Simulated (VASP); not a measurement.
# Al2Ru (Fddd) in VASP: single point with LDA

Aim: the single point of Al2Ru with LDA.

Everything below comes from runs of VASP 6.6.1. Logs are shortened: lines on timing, memory, paths and dates and some standing lists are left out, and cuts for length are marked.

## Step 1: The cell of the first run

Symmetry: Fddd, No. 70, orthorhombic system. Conventional cell: a = 4.705 Å, b = 7.980 Å, c = 8.783 Å, α = 90.00°, β = 90.00°, γ = 90.00°. Al (site symmetry 2) has 5 Ru at 2.57 to 2.72 Å and 9 Al at 2.60 to 3.19 Å within 3.4 Å. Ru (site symmetry 222) has 10 Al at 2.57 to 2.72 Å and 4 Ru at 3.19 Å within 3.4 Å.

## Step 2: Single point, LDA

INCAR reads:

```
PREC = Accurate
ENCUT = 500
EDIFF = 1E-6
ISMEAR = 0
SIGMA = 0.1
LREAL = F
LASPH = T
NELM = 120
ALGO = Normal
ISIF = 2
LWAVE = F
LCHARG = T
LELF = T
LVHAR = T
NBANDS = 29
GGA_COMPAT = F
```

KPOINTS reads:

```
Automatic mesh
0
Gamma
  6 6 6
```

POSCAR reads:

```
Al2Ru
1.0
    0.0000000000      3.9898374997      4.3915250777
    2.3524746913      0.0000000000      4.3915250777
    2.3524746913      3.9898374997      0.0000000000
Al Ru
4 2
Direct
    0.0790610300      0.4209389700      0.0790610300
    0.4209389700      0.0790610300      0.4209389700
    0.1709389700      0.8290610300      0.1709389700
    0.8290610300      0.1709389700      0.8290610300
    0.7500000000      0.7500000000      0.7500000000
    0.5000000000      0.5000000000      0.5000000000
```

Potentials or basis: VASP PAW LDA potentials, release 64 (Al, Ru_pv).

Launch:

```bash
$ cat potpaw_LDA.64/Al/POTCAR potpaw_LDA.64/Ru_pv/POTCAR > POTCAR
$ mpirun -np 1 vasp_std > vasp.out
```

OUTCAR:

```text
PREC = Accurate
   ENCUT = 500
   EDIFF = 1E-6
   ISMEAR = 0
   LREAL = F
   LASPH = T
   NELM = 120
   ISIF = 2

 ion  position               nearest neighbor table
   1  0.079  0.421  0.079-   6 2.57   6 2.57   3 2.60   3 2.60   5 2.63   2 2.67   2 2.67   5 2.72
                             5 2.72   2 2.73   4 3.19   4 3.19   4 3.19   4 3.19
   2  0.421  0.079  0.421-   6 2.57   6 2.57   4 2.60   4 2.60   5 2.63   1 2.67   1 2.67   5 2.72
                             5 2.72   1 2.73   3 3.19   3 3.19   3 3.19   3 3.19
   3  0.171  0.829  0.171-   5 2.57   5 2.57   1 2.60   1 2.60   6 2.63   4 2.67   4 2.67   6 2.72
                             6 2.72   4 2.73   2 3.19   2 3.19   2 3.19   2 3.19
   4  0.829  0.171  0.829-   5 2.57   5 2.57   2 2.60   2 2.60   6 2.63   3 2.67   3 2.67   6 2.72
                             6 2.72   3 2.73   1 3.19   1 3.19   1 3.19   1 3.19
   5  0.750  0.750  0.750-   4 2.57   3 2.57   4 2.57   3 2.57   1 2.63   2 2.63   2 2.72   2 2.72
                             1 2.72   1 2.72   6 3.19   6 3.19   6 3.19   6 3.19
   6  0.500  0.500  0.500-   1 2.57   2 2.57   1 2.57   2 2.57   3 2.63   4 2.63   3 2.72   3 2.72
                             4 2.72   4 2.72   5 3.19   5 3.19   5 3.19   5 3.19

  LATTYP: Found a face centered orthorhombic cell.
 ALAT       =     4.7049493826
 B/A-ratio  =     1.6960171833
 C/A-ratio  =     1.8667682564

  Lattice vectors:

 A1 = (   0.0000000000,   3.9898374997,   4.3915250777)
 A2 = (   2.3524746913,   0.0000000000,   4.3915250777)
 A3 = (   2.3524746913,   3.9898374997,   0.0000000000)

Analysis of symmetry for initial positions (statically):
=====================================================================
 Subroutine PRICEL returns:
 Original cell was already a primitive cell.

 Routine SETGRP: Setting up the symmetry group for a
 face centered orthorhombic supercell.

 Subroutine GETGRP returns: Found  8 space group operations
 (whereof  4 operations were pure point group operations)
 out of a pool of  8 trial point group operations.

The static configuration has the point symmetry D_2 .
 The point group associated with its full space group is D_2h.

Analysis of symmetry for dynamics (positions and initial velocities):
=====================================================================
 Subroutine PRICEL returns:
 Original cell was already a primitive cell.

 Routine SETGRP: Setting up the symmetry group for a
 face centered orthorhombic supercell.

 Subroutine GETGRP returns: Found  8 space group operations
 (whereof  4 operations were pure point group operations)
 out of a pool of  8 trial point group operations.

The dynamic configuration has the point symmetry D_2 .
 The point group associated with its full space group is D_2h.

 Subroutine INISYM returns: Found  8 space group operations
 (whereof  4 operations are pure point group operations),
 and found     1 'primitive' translations

----------------------------------------------------------------------------------------

                                     Primitive cell

  volume of cell :      82.4376

  direct lattice vectors                    reciprocal lattice vectors
     0.000000000  3.989837500  4.391525078    -0.212542138  0.125318387  0.113855663
     2.352474691  0.000000000  4.391525078     0.212542138 -0.125318387  0.113855663
     2.352474691  3.989837500  0.000000000     0.212542138  0.125318387 -0.113855663

  length of vectors
     5.933320806  4.981930317  4.631731906     0.271738791  0.271738791  0.271738791

  position of ions in fractional coordinates (direct lattice)
     0.079061030  0.420938970  0.079061030
     0.420938970  0.079061030  0.420938970
     0.170938970  0.829061030  0.170938970
     0.829061030  0.170938970  0.829061030
     0.750000000  0.750000000  0.750000000
     0.500000000  0.500000000  0.500000000

  ion indices of the primitive-cell ions
   primitive index   ion index
                 1           1
                 2           2
                 3           3
                 4           4
                 5           5
                 6           6

----------------------------------------------------------------------------------------

 KPOINTS: Automatic mesh

Automatic generation of k-mesh.
 Grid dimensions read from file:
 generate k-points for:    6    6    6

 Generating k-lattice:

  Cartesian coordinates                     Fractional coordinates (reciprocal lattice)
    -0.035423690  0.020886398  0.018975944     0.166666667  0.000000000  0.000000000
     0.035423690 -0.020886398  0.018975944     0.000000000  0.166666667  0.000000000
     0.035423690  0.020886398 -0.018975944     0.000000000  0.000000000  0.166666667

  Length of vectors
     0.045289798  0.045289798  0.045289798

  Shift w.r.t. Gamma in fractional coordinates (k-lattice)
     0.000000000  0.000000000  0.000000000

 Subroutine IBZKPT returns following result:
 ===========================================

 Found     46 irreducible k-points:

 Following reciprocal coordinates:
            Coordinates               Weight
  0.000000  0.000000  0.000000      1.000000
  0.166667  0.000000 -0.000000      8.000000
  0.333333  0.000000  0.000000      8.000000
  0.500000  0.000000  0.000000      4.000000
  0.166667  0.166667  0.000000      2.000000
  0.333333  0.166667  0.000000      8.000000
[... 16 lines left out ...]
 -0.166667  0.166667  0.166667      8.000000
  0.500000  0.333333  0.166667      4.000000
 [... further k-points ...]
   k-points           NKPTS =     46   k-points in BZ     NKDIM =     46   number of bands    NBANDS=     29
   number of dos      NEDOS =    301   number of ions     NIONS =      6
   total plane-waves  NPLWV =  62208
   dimension x,y,z NGX =    48 NGY =   36 NGZ =   36
   dimension x,y,z NGXF=    96 NGYF=   72 NGZF=   72
   ions per type =               4   2
   NGX,Y,Z   is equivalent  to a cutoff of  13.45, 12.01, 12.92 a.u.
   NGXF,Y,Z  is equivalent  to a cutoff of  26.90, 24.03, 25.84 a.u.
 SYSTEM =  unknown system
   PREC   = accura    normal or accurate (medium, high low for compatibility)
   ISTART =      0    job   : 0-new  1-cont  2-samecut
   ICHARG =      2    charge: 1-file 2-atom 10-const
   ISPIN  =      1    spin polarized calculation?
   LNONCOLLINEAR =      F non collinear calculations
   LSORBIT =      F    spin-orbit coupling
   LASPH  =      T    aspherical Exc in radial PAW
   ENCUT  =  500.0 eV  36.75 Ry    6.06 a.u.  10.82  9.08  8.44*2*pi/ulx,y,z
   NELM   =    120;   NELMIN=  2; NELMDL= -5     # of ELM steps
   EDIFF  = 0.1E-05   stopping-criterion for ELM
   LREAL  =      F    real-space projection
   EDIFFG = 0.1E-04   stopping-criterion for IOM
   NSW    =      0    number of steps for IOM
   IBRION =     -1    ionic relax: 0-MD 1-quasi-New 2-CG
   NFREE  =      0    steps in history (QN), initial steepest desc. (CG)
   ISIF   =      2    stress and relaxation
   ISYM   =      2    0-nonsym 1-usesym 2-fastsym
   POTIM  = 0.5000    time-step for ionic-motion
   TEBEG  =    0.0;   TEEND  =   0.0 temperature during run
   PSTRESS=    0.0 pullay stress
   NELECT =      40.0000    total number of electrons
   NUPDOWN=      -1.0000    fix difference up-down
   EMIN   =  10.00;   EMAX   =-10.00  energy-range for DOS
   EFERMI =   0.00;   METHOD = LEGACY
   ISMEAR =     0;   SIGMA  =   0.10  broadening in eV -4-tet -1-fermi 0-gaus
   EFERMI_NEDOS =   21; number of points for ismear=-14 and -15
   IALGO  =     38    algorithm
   IMIX   =      4    mixing-type and parameters
     AMIX     =   0.40;   BMIX     =  1.00
     AMIX_MAG =   1.60;   BMIX_MAG =  1.00
  volume/ion in A,a.u.               =      13.74        92.72
  Fermi-wavevector in a.u.,A,eV,Ry     =   1.286430  2.431001 22.516327  1.654903
  Thomas-Fermi vector in A             =   2.418505
   LORBIT       =      0    0 simple, 1 ext, 2 COOP (PROOUT), +10 PAW based schemes
   GGA     = CA    functional components
   LHFCALC =     F    Hartree Fock is set to
   AEXX    =    0.0000 exact exchange contribution
   IVDW    =     0    specifies the selected vdW correction
   LEPSILON=     F    determine dielectric tensor
   LRPA    =     F    only Hartree local field effects (RPA)
 non-spin polarized calculation
 Gauss-broadening in eV      SIGMA  =   0.10
  energy-cutoff  :      500.00
  volume of cell :       82.44
 maximum number of plane-waves:      2124
 NGX is ok and might be reduce to    48

 number of electron      40.0000001 magnetization

 Free energy of the ion-electron system (eV)
  ---------------------------------------------------
  ext. energy  EPLUGINS =         0.00000000
  ---------------------------------------------------
  free energy    TOTEN  =       -42.37597602 eV

  energy without entropy =      -42.37530810  energy(sigma->0) =      -42.37564206

 E-fermi :  10.5004     XC(G=0): -12.1081

 val. band max:       10.4910435545   @ k =   0.0000   0.0000   0.0000
 cond. band min:      10.5553105291   @ k =   0.0000   0.3333   0.3333
 fundamental gap:      0.0642669746
 Fermi energy:        10.5003881715

 k-point     1 :       0.0000    0.0000    0.0000
  band No.  band energies     occupation
      1     -32.0402      2.00000
      2     -31.9537      2.00000
      3     -31.9531      2.00000
      4     -31.9064      2.00000
      5     -31.8948      2.00000
      6     -31.8853      2.00000
[... 21 lines left out ...]
     28      14.3688      0.00000
     29      15.0850      0.00000

 k-point     2 :       0.1667    0.0000   -0.0000
  band No.  band energies     occupation
      1     -32.0374      2.00000
      2     -31.9670      2.00000
      3     -31.9431      2.00000
      4     -31.9066      2.00000
      5     -31.8950      2.00000
      6     -31.8857      2.00000
[... 696 lines left out ...]
 k-point    24 :       0.5000    0.3333    0.1667
  band No.  band energies     occupation
      1     -32.0218      2.00000
      2     -31.9864      2.00000
      3     -31.9395      2.00000
      4     -31.9172      2.00000
      5     -31.8883      2.00000
      6     -31.8837      2.00000
[... 21 lines left out ...]
     28      16.3043      0.00000
     29      16.5259      0.00000

 [... further k-points ...]

------------------------ aborting loop because EDIFF is reached ----------------------------------------

  FORCE on cell =-STRESS in cart. coord.  units (eV):
  Direction    XX          YY          ZZ          XY          YZ          ZX
  --------------------------------------------------------------------------------------
  -------------------------------------------------------------------------------------
  Total       -2.3003042     -1.9384009     -2.3975988      0.0000000      0.0000000      0.0000000
  in kB      -44.7064649    -37.6728661    -46.5973861      0.0000000      0.0000000      0.0000000
  external PRESSURE =     -42.9922391 kB  Pullay stress =       0.0000000 kB

 VOLUME and BASIS-vectors are now :
 -----------------------------------------------------------------------------
  energy-cutoff  :      500.00
  volume of cell :       82.44
      direct lattice vectors                 reciprocal lattice vectors
     0.000000000  3.989837500  4.391525078    -0.212542138  0.125318387  0.113855663
     2.352474691  0.000000000  4.391525078     0.212542138 -0.125318387  0.113855663
     2.352474691  3.989837500  0.000000000     0.212542138  0.125318387 -0.113855663

 POSITION                                       TOTAL-FORCE (eV/Angst)
 -----------------------------------------------------------------------------------
      1.17624      0.63088      2.19576         0.000000     -0.049886      0.000000
      1.17624      3.35896      2.19576         0.000000      0.049886      0.000000
      2.35247      1.36404      4.39153         0.000000      0.049886      0.000000
      2.35247      6.61564      4.39153         0.000000     -0.049886      0.000000
      3.52871      5.98476      6.58729         0.000000      0.000000      0.000000
      2.35247      3.98984      4.39153        -0.000000      0.000000     -0.000000
 -----------------------------------------------------------------------------------
    total drift:                               -0.000000     -0.000000     -0.000000

  FREE ENERGIE OF THE ION-ELECTRON SYSTEM (eV)
  ---------------------------------------------------
  free  energy   TOTEN  =       -42.3759760155 eV

  energy  without entropy=      -42.3753081035  energy(sigma->0) =      -42.37564206
```

Wall time 2.7 min (1 thread of Intel Xeon (Emerald Rapids), shared host); peak memory 0.25 GiB.

What came out:

```yaml
Free_energy: -42.3760 eV
Pressure: -4.3 GPa
Largest_force: 0.050 eV/Å
```

Forces on the atoms (eV/Å):
```
Al   0.000 -0.050  0.000
Al   0.000  0.050  0.000
Al   0.000  0.050  0.000
Al   0.000 -0.050  0.000
Ru   0.000  0.000  0.000
Ru   0.000  0.000  0.000
```

Stress tensor (GPa, compression positive):
```
-4.47  0.00  0.00
 0.00 -3.77  0.00
 0.00  0.00 -4.66
```

Caveat: the cell stands under tension.
